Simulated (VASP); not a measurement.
# Cr (P6/mmm) in VASP: further runs

Runs on Cr. Level: revPBE. Tasks: single point.

All numbers are computed with VASP 6.6.1; they aren't measurements. Logs are shortened: lines on timing, memory, paths and dates and some standing lists are left out, and cuts for length are marked.

### Step 1. The cell of the first run

Symmetry: P6/mmm, No. 191, hexagonal system. Conventional cell: a = 4.364 Å, b = 4.364 Å, c = 2.364 Å, α = 90.00°, β = 90.00°, γ = 120.00°. Cr (site symmetry 6/mmm) has 14 Cr at 2.36 to 2.78 Å within 3.1 Å. Cr (site symmetry -6m2) has 11 Cr at 2.36 to 2.78 Å within 3.1 Å.

This isn't the form of Cr at room conditions, which is bcc.

### Step 2. Single point, revPBE (13.00 Å³/atom)

Input file INCAR:

```
SYSTEM = Cr
  PREC = Accurate
  ENCUT = 520
  EDIFF = 1E-6
  ISMEAR = -1
  SIGMA = 0.1
  LREAL = .FALSE.
  LASPH = .TRUE.
  NELM = 60
  ALGO = Normal
  ISIF = 2
  LWAVE = .FALSE.
  LCHARG = .FALSE.
  GGA = RE
  NBANDS = 25
```

Input file KPOINTS:

```
regular mesh
0
G
  10 10 15
  0 0 0
```

Input file POSCAR:

```
Cr
1.0
    4.3644342077      0.0000000000      0.0000000000
   -2.1822171038      3.7797108970      0.0000000000
    0.0000000000      0.0000000000      2.3639782735
Cr
3
Direct
    0.0000000000      1.0000000000      0.0000000000
    0.3333333333      0.6666666667      0.5000000000
    0.6666666667      0.3333333333      0.5000000000
```

Potentials or basis: VASP PAW PBE potentials, release 64 (Cr_pv).

On the command line:

```
$ cat potpaw_PBE.64/Cr_pv/POTCAR > POTCAR
$ mpirun -np 1 vasp_std > vasp.out
```

OUTCAR:

```text
SYSTEM = Cr
   PREC = Accurate
   ENCUT = 520
   EDIFF = 1E-6
   ISMEAR = -1
   LREAL = .FALSE.
   LASPH = .TRUE.
   NELM = 60
   ISIF = 2
   GGA = RE

 ion  position               nearest neighbor table
   1  0.000  0.000  0.000-   2 2.78   3 2.78   2 2.78   3 2.78   2 2.78   2 2.78   3 2.78   3 2.78
                             3 2.78   3 2.78   2 2.78   2 2.78
   2  0.333  0.667  0.500-   3 2.52   3 2.52   3 2.52   1 2.78   1 2.78   1 2.78   1 2.78   1 2.78
                             1 2.78
   3  0.667  0.333  0.500-   2 2.52   2 2.52   2 2.52   1 2.78   1 2.78   1 2.78   1 2.78   1 2.78
                             1 2.78

  LATTYP: Found a hexagonal cell.
 ALAT       =     4.3644342077
 C/A-ratio  =     0.5416459869

  Lattice vectors:

 A1 = (   4.3644342077,   0.0000000000,   0.0000000000)
 A2 = (  -2.1822171038,   3.7797108970,   0.0000000000)
 A3 = (   0.0000000000,   0.0000000000,   2.3639782735)

Analysis of symmetry for initial positions (statically):
=====================================================================
 Subroutine PRICEL returns:
 Original cell was already a primitive cell.

 Routine SETGRP: Setting up the symmetry group for a
 hexagonal supercell.

 Subroutine GETGRP returns: Found 24 space group operations
 (whereof 24 operations were pure point group operations)
 out of a pool of 24 trial point group operations.

The static configuration has the point symmetry D_6h.

Analysis of symmetry for dynamics (positions and initial velocities):
=====================================================================
 Subroutine PRICEL returns:
 Original cell was already a primitive cell.

 Routine SETGRP: Setting up the symmetry group for a
 hexagonal supercell.

 Subroutine GETGRP returns: Found 24 space group operations
 (whereof 24 operations were pure point group operations)
 out of a pool of 24 trial point group operations.

The dynamic configuration has the point symmetry D_6h.

 Subroutine INISYM returns: Found 24 space group operations
 (whereof 24 operations are pure point group operations),
 and found     1 'primitive' translations

----------------------------------------------------------------------------------------

                                     Primitive cell

  volume of cell :      38.9969

  direct lattice vectors                    reciprocal lattice vectors
     4.364434208  0.000000000  0.000000000     0.229124774  0.132285250  0.000000000
    -2.182217104  3.779710897  0.000000000     0.000000000  0.264570500  0.000000000
     0.000000000  0.000000000  2.363978273     0.000000000  0.000000000  0.423015732

  length of vectors
     4.364434208  4.364434208  2.363978273     0.264570500  0.264570500  0.423015732

  position of ions in fractional coordinates (direct lattice)
     0.000000000  0.000000000  0.000000000
     0.333333333  0.666666667  0.500000000
     0.666666667  0.333333333  0.500000000

  ion indices of the primitive-cell ions
   primitive index   ion index
                 1           1
                 2           2
                 3           3

----------------------------------------------------------------------------------------

 KPOINTS: regular mesh

Automatic generation of k-mesh.
 Grid dimensions read from file:
 generate k-points for:   10   10   15

 Generating k-lattice:

  Cartesian coordinates                     Fractional coordinates (reciprocal lattice)
     0.022912477  0.013228525  0.000000000     0.100000000 -0.000000000  0.000000000
     0.000000000  0.026457050  0.000000000     0.000000000  0.100000000  0.000000000
     0.000000000  0.000000000  0.028201049     0.000000000  0.000000000  0.066666667

  Length of vectors
     0.026457050  0.026457050  0.028201049

  Shift w.r.t. Gamma in fractional coordinates (k-lattice)
     0.000000000  0.000000000  0.000000000

 Subroutine IBZKPT returns following result:
 ===========================================

 Found    112 irreducible k-points:

 Following reciprocal coordinates:
            Coordinates               Weight
  0.000000  0.000000  0.000000      1.000000
  0.100000  0.000000  0.000000      6.000000
  0.200000  0.000000  0.000000      6.000000
  0.300000  0.000000  0.000000      6.000000
  0.400000  0.000000  0.000000      6.000000
  0.500000  0.000000  0.000000      3.000000
[... 16 lines left out ...]
  0.300000  0.100000  0.066667     24.000000
  0.400000  0.100000  0.066667     24.000000
 [... further k-points ...]
   k-points           NKPTS =    112   k-points in BZ     NKDIM =    112   number of bands    NBANDS=     25
   number of dos      NEDOS =    301   number of ions     NIONS =      3
   total plane-waves  NPLWV =  18432
   dimension x,y,z NGX =    32 NGY =   32 NGZ =   18
   dimension x,y,z NGXF=    64 NGYF=   64 NGZF=   36
   ions per type =               3
   NGX,Y,Z   is equivalent  to a cutoff of  12.19, 12.19, 12.66 a.u.
   NGXF,Y,Z  is equivalent  to a cutoff of  24.38, 24.38, 25.32 a.u.
 SYSTEM =  Cr
   PREC   = accura    normal or accurate (medium, high low for compatibility)
   ISTART =      0    job   : 0-new  1-cont  2-samecut
   ICHARG =      2    charge: 1-file 2-atom 10-const
   ISPIN  =      1    spin polarized calculation?
   LNONCOLLINEAR =      F non collinear calculations
   LSORBIT =      F    spin-orbit coupling
   LASPH  =      T    aspherical Exc in radial PAW
   ENCUT  =  520.0 eV  38.22 Ry    6.18 a.u.   8.11  8.11  4.40*2*pi/ulx,y,z
   NELM   =     60;   NELMIN=  2; NELMDL= -5     # of ELM steps
   EDIFF  = 0.1E-05   stopping-criterion for ELM
   LREAL  =      F    real-space projection
   EDIFFG = 0.1E-04   stopping-criterion for IOM
   NSW    =      0    number of steps for IOM
   IBRION =     -1    ionic relax: 0-MD 1-quasi-New 2-CG
   NFREE  =      0    steps in history (QN), initial steepest desc. (CG)
   ISIF   =      2    stress and relaxation
   ISYM   =      2    0-nonsym 1-usesym 2-fastsym
   POTIM  = 0.5000    time-step for ionic-motion
   TEBEG  =    0.0;   TEEND  =   0.0 temperature during run
   PSTRESS=    0.0 pullay stress
   NELECT =      36.0000    total number of electrons
   NUPDOWN=      -1.0000    fix difference up-down
   EMIN   =  10.00;   EMAX   =-10.00  energy-range for DOS
   EFERMI =   0.00;   METHOD = LEGACY
   ISMEAR =    -1;   SIGMA  =   0.10  broadening in eV -4-tet -1-fermi 0-gaus
   EFERMI_NEDOS =   21; number of points for ismear=-14 and -15
   IALGO  =     38    algorithm
   IMIX   =      4    mixing-type and parameters
     AMIX     =   0.40;   BMIX     =  1.00
     AMIX_MAG =   1.60;   BMIX_MAG =  1.00
  volume/ion in A,a.u.               =      13.00        87.72
  Fermi-wavevector in a.u.,A,eV,Ry     =   1.594039  3.012297 34.571872  2.540961
  Thomas-Fermi vector in A             =   2.692176
   LORBIT       =      0    0 simple, 1 ext, 2 COOP (PROOUT), +10 PAW based schemes
   GGA     = RE    functional components
   LHFCALC =     F    Hartree Fock is set to
   AEXX    =    0.0000 exact exchange contribution
   IVDW    =     0    specifies the selected vdW correction
   LEPSILON=     F    determine dielectric tensor
   LRPA    =     F    only Hartree local field effects (RPA)
 non-spin polarized calculation
  energy-cutoff  :      520.00
  volume of cell :       39.00
 maximum number of plane-waves:      1066
   NGX = 17   NGY = 17   NGZ =  9

 number of electron      36.0000025 magnetization

 Free energy of the ion-electron system (eV)
  ---------------------------------------------------
  ext. energy  EPLUGINS =         0.00000000
  ---------------------------------------------------
  free energy    TOTEN  =       -26.21899658 eV

  energy without entropy =      -26.04787757  energy(sigma->0) =      -26.13343707

 E-fermi :   9.4047     XC(G=0): -12.8852

 val. band max:        9.4043209197   @ k =   0.4000   0.1000   0.4667
 cond. band min:       9.4077043975   @ k =   0.4000   0.1000   0.2000
 fundamental gap:      0.0033834779
 Fermi energy:         9.4047058240

 k-point     1 :       0.0000    0.0000    0.0000
  band No.  band energies     occupation
      1     -33.7522      2.00000
      2     -33.7522      2.00000
      3     -33.7459      2.00000
      4     -33.7459      2.00000
      5     -33.3445      2.00000
      6     -33.3445      2.00000
[... 17 lines left out ...]
     24      11.7198      0.00000
     25      11.7198      0.00000

 k-point     2 :       0.1000    0.0000    0.0000
  band No.  band energies     occupation
      1     -33.8008      2.00000
      2     -33.7927      2.00000
      3     -33.6948      2.00000
      4     -33.6895      2.00000
      5     -33.3610      2.00000
      6     -33.3469      2.00000
[... 17 lines left out ...]
     24      11.6575      0.00000
     25      11.7089      0.00000

 k-point     3 :       0.2000    0.0000    0.0000
  band No.  band energies     occupation
      1     -33.8459      2.00000
      2     -33.8107      2.00000
      3     -33.6425      2.00000
      4     -33.6284      2.00000
      5     -33.4054      2.00000
      6     -33.3537      2.00000
[... 17 lines left out ...]
     24      11.4855      0.00000
     25      11.6756      0.00000

 k-point     4 :       0.3000    0.0000    0.0000
  band No.  band energies     occupation
      1     -33.8809      2.00000
      2     -33.7986      2.00000
      3     -33.5970      2.00000
      4     -33.5906      2.00000
      5     -33.4568      2.00000
      6     -33.3638      2.00000
[... 17 lines left out ...]
     24      11.2557      0.00000
     25      11.6189      0.00000

 k-point     5 :       0.4000    0.0000    0.0000
  band No.  band energies     occupation
      1     -33.9031      2.00000
      2     -33.7582      2.00000
      3     -33.6182      2.00000
      4     -33.5643      2.00000
      5     -33.4710      2.00000
      6     -33.3739      2.00000
[... 17 lines left out ...]
     24      11.3462      0.00000
     25      11.5102      0.00000

 k-point     6 :       0.5000    0.0000    0.0000
  band No.  band energies     occupation
      1     -33.9107      2.00000
      2     -33.7122      2.00000
      3     -33.6692      2.00000
      4     -33.5519      2.00000
      5     -33.4664      2.00000
      6     -33.3785      2.00000
[... 17 lines left out ...]
     24      11.3931      0.00000
     25      11.3946      0.00000
[... 393 lines left out ...]
 k-point    21 :       0.1000    0.1000    0.0667
  band No.  band energies     occupation
      1     -33.8187      2.00000
      2     -33.8117      2.00000
      3     -33.6501      2.00000
      4     -33.6412      2.00000
      5     -33.3908      2.00000
      6     -33.3489      2.00000
[... 17 lines left out ...]
     24      11.4354      0.00000
     25      11.5936      0.00000

 k-point    22 :       0.2000    0.1000    0.0667
  band No.  band energies     occupation
      1     -33.8497      2.00000
      2     -33.8144      2.00000
      3     -33.6133      2.00000
      4     -33.5894      2.00000
      5     -33.4405      2.00000
      6     -33.3558      2.00000
[... 17 lines left out ...]
     24      11.2132      0.00000
     25      11.5454      0.00000

 k-point    23 :       0.3000    0.1000    0.0667
  band No.  band energies     occupation
      1     -33.8750      2.00000
      2     -33.7873      2.00000
      3     -33.6103      2.00000
      4     -33.5554      2.00000
      5     -33.4727      2.00000
      6     -33.3639      2.00000
[... 17 lines left out ...]
     24      11.2520      0.00000
     25      11.4709      0.00000

 k-point    24 :       0.4000    0.1000    0.0667
  band No.  band energies     occupation
      1     -33.8885      2.00000
      2     -33.7362      2.00000
      3     -33.6632      2.00000
      4     -33.5384      2.00000
      5     -33.4691      2.00000
      6     -33.3699      2.00000
[... 17 lines left out ...]
     24      11.3663      0.00000
     25      11.4388      0.00000

 [... further k-points ...]

------------------------ aborting loop because EDIFF is reached ----------------------------------------

  FORCE on cell =-STRESS in cart. coord.  units (eV):
  Direction    XX          YY          ZZ          XY          YZ          ZX
  --------------------------------------------------------------------------------------
  -------------------------------------------------------------------------------------
  Total       -3.5827477     -3.5827477     -3.7411801     -0.0000000      0.0000000     -0.0000000
  in kB     -147.1962659   -147.1962659   -153.7054196     -0.0000000      0.0000000     -0.0000000
  external PRESSURE =    -149.3659838 kB  Pullay stress =       0.0000000 kB

 VOLUME and BASIS-vectors are now :
 -----------------------------------------------------------------------------
  energy-cutoff  :      520.00
  volume of cell :       39.00
      direct lattice vectors                 reciprocal lattice vectors
     4.364434208  0.000000000  0.000000000     0.229124774  0.132285250  0.000000000
    -2.182217104  3.779710897  0.000000000     0.000000000  0.264570500  0.000000000
     0.000000000  0.000000000  2.363978273     0.000000000  0.000000000  0.423015732

 POSITION                                       TOTAL-FORCE (eV/Angst)
 -----------------------------------------------------------------------------------
      0.00000      0.00000      0.00000         0.000000      0.000000      0.000000
     -0.00000      2.51981      1.18199        -0.000000      0.000000      0.000000
      2.18222      1.25990      1.18199         0.000000      0.000000      0.000000
 -----------------------------------------------------------------------------------
    total drift:                               -0.000000      0.000000      0.000000

  FREE ENERGIE OF THE ION-ELECTRON SYSTEM (eV)
  ---------------------------------------------------
  free  energy   TOTEN  =       -26.2189965767 eV

  energy  without entropy=      -26.0478775654  energy(sigma->0) =      -26.13343707
```

It took 32 s on 1 thread of Intel Xeon 6975P-C (Granite Rapids), shared host; peak memory 0.2 GiB.

Results:

```yaml
Free_energy: -26.2190 eV
Pressure: -14.9 GPa
Band_gap_on_the_k_mesh: zero (bands 18 and 19 overlap by 0.54 eV)
```

Stress tensor (GPa, compression positive):
```
-14.72   0.00   0.00
  0.00 -14.72   0.00
  0.00   0.00 -15.37
```

Caveat: the cell stands under tension; the PAW data sets were made with another functional, which shifts forces and pressure a little; the run has no spin polarisation. Spin polarisation is off, so any magnetic state and its effect on volume and gap are missing.

### Step 3. Single point, revPBE (13.48 Å³/atom)

This run uses another cell than the first one, of 13.48 Å³/atom.

INCAR, as its differences from that of step 2:

```diff
@@ -8,3 +8,3 @@
   LASPH = .TRUE.
-  NELM = 60
+  NELM = 80
   ALGO = Normal
```

Input file KPOINTS:

```
Automatic mesh
0
G
  10 10 15
  0 0 0
```

Input file POSCAR:

```
Cr
1.0
    4.4176642612      0.0000000000      0.0000000000
   -2.2088321306      3.8258094756      0.0000000000
    0.0000000000      0.0000000000      2.3928101184
Cr
3
Direct
    0.0000000000      1.0000000000      0.0000000000
    0.3333333333      0.6666666667      0.5000000000
    0.6666666667      0.3333333333      0.5000000000
```

Potentials or basis: VASP PAW PBE potentials, release 64 (Cr_pv).

On the command line:

```
$ cat potpaw_PBE.64/Cr_pv/POTCAR > POTCAR
$ mpirun -np 1 vasp_std > vasp.out
```

It took 42 s on 1 thread of Intel Xeon 6975P-C (Granite Rapids), shared host; peak memory 0.21 GiB.

The run converged. Its results:

```
Free energy            : -26.0606 eV
Pressure               : -20.2 GPa
Band gap on the k mesh : zero (bands 18 and 19 overlap by 0.49 eV)
```

Stress tensor (GPa, compression positive):
```
-19.85   0.00   0.00
  0.00 -19.85   0.00
  0.00   0.00 -20.99
```

Levels at points of the mesh, in eV from the Fermi level:
```tsv
k point	band 15	band 16	band 17	band 18	band 19	band 20	band 21	band 22
(0.00, 0.00, 0.00)	-1.78	-1.78	-1.53	-0.25	-0.25	1.12	1.12	1.16
(0.50, 0.00, 0.00)	-1.62	-1.51	-1.31	0.25	0.65	1.12	1.23	1.28
```

Caveat: the cell stands under tension; the PAW data sets were made with another functional, which shifts forces and pressure a little; the run has no spin polarisation.

### Step 4. Single point, revPBE

This run uses another cell than the first one, of 12.04 Å³/atom.

Input file INCAR:

```
ALGO = Normal
EDIFF = 1E-7
ENCUT = 520
GGA = RE
ISIF = 2
ISMEAR = -1
LASPH = T
LCHARG = T
LELF = T
LREAL = F
LVHAR = T
LWAVE = F
NBANDS = 25
NELM = 60
PREC = Accurate
SIGMA = 0.1
```

Input file KPOINTS:

```
k-points
0
Gamma
  11 11 18
```

Input file POSCAR:

```
Cr
1.0
    4.2538943468      0.0000000000      0.0000000000
   -2.1269471734      3.6839805694      0.0000000000
    0.0000000000      0.0000000000      2.3041048015
Cr
3
Direct
    0.0000000000      1.0000000000      0.0000000000
    0.3333333333      0.6666666667      0.5000000000
    0.6666666667      0.3333333333      0.5000000000
```

On the command line:

```
$ cat potpaw_PBE.64/Cr_pv/POTCAR > POTCAR
$ mpirun -np 1 vasp_std > vasp.out
```

Run time: 60 s. Hardware: 1 thread of Intel Xeon 6975P-C (Granite Rapids), shared host; peak memory 0.22 GiB.

It converged, with:

| Item | Value |
| --- | --- |
| Free energy | -26.3627 eV |
| Pressure | -0.2 GPa |
| Band gap on the k mesh | zero (bands 18 and 19 overlap by 0.68 eV) |

Stress tensor (GPa, compression positive):
```
-0.30  0.00  0.00
 0.00 -0.30  0.00
 0.00  0.00 -0.06
```

Levels at points of the mesh, in eV from the Fermi level:
| k point | band 14 | band 15 | band 16 | band 17 | band 18 | band 19 | band 20 | band 21 | band 22 | band 23 |
| --- | --- | --- | --- | --- | --- | --- | --- | --- | --- | --- |
| (0.00, 0.00, 0.00) | -2.10 | -2.03 | -2.03 | -1.77 | -0.31 | -0.31 | 1.28 | 1.28 | 1.33 | 1.33 |
| (0.00, 0.00, 0.50) | -2.49 | -1.68 | -0.85 | -0.85 | 0.06 | 0.06 | 1.51 | 1.51 | 1.91 | 1.91 |

Caveat: the PAW data sets were made with another functional, which shifts forces and pressure a little; the run has no spin polarisation.

### Step 5. Overview

```tsv
cell	k mesh	gap on the mesh (eV)	pressure (GPa)
a = 4.364, b = 4.364, c = 2.364 Å, angles 90.0, 90.0, 120.0°, 3 atoms	10 × 10 × 15	none	-14.9
a = 4.418, b = 4.418, c = 2.393 Å, angles 90.0, 90.0, 120.0°, 3 atoms	10 × 10 × 15	none	-20.2
a = 4.254, b = 4.254, c = 2.304 Å, angles 90.0, 90.0, 120.0°, 3 atoms	11 × 11 × 18	none	-0.2
```

Alike in all rows: task single point; level revPBE; potentials or basis VASP PAW PBE potentials, release 64 (Cr_pv); no spin polarisation; cutoff (eV) 520; smearing fermi-dirac 0.1 eV.

Caveats: the PAW data sets were made with another functional, which shifts forces and pressure a little; the run has no spin polarisation; the cell stands under tension (at least some runs).

Total energies depend on the potentials used, so only differences within one code and one set of settings carry meaning.
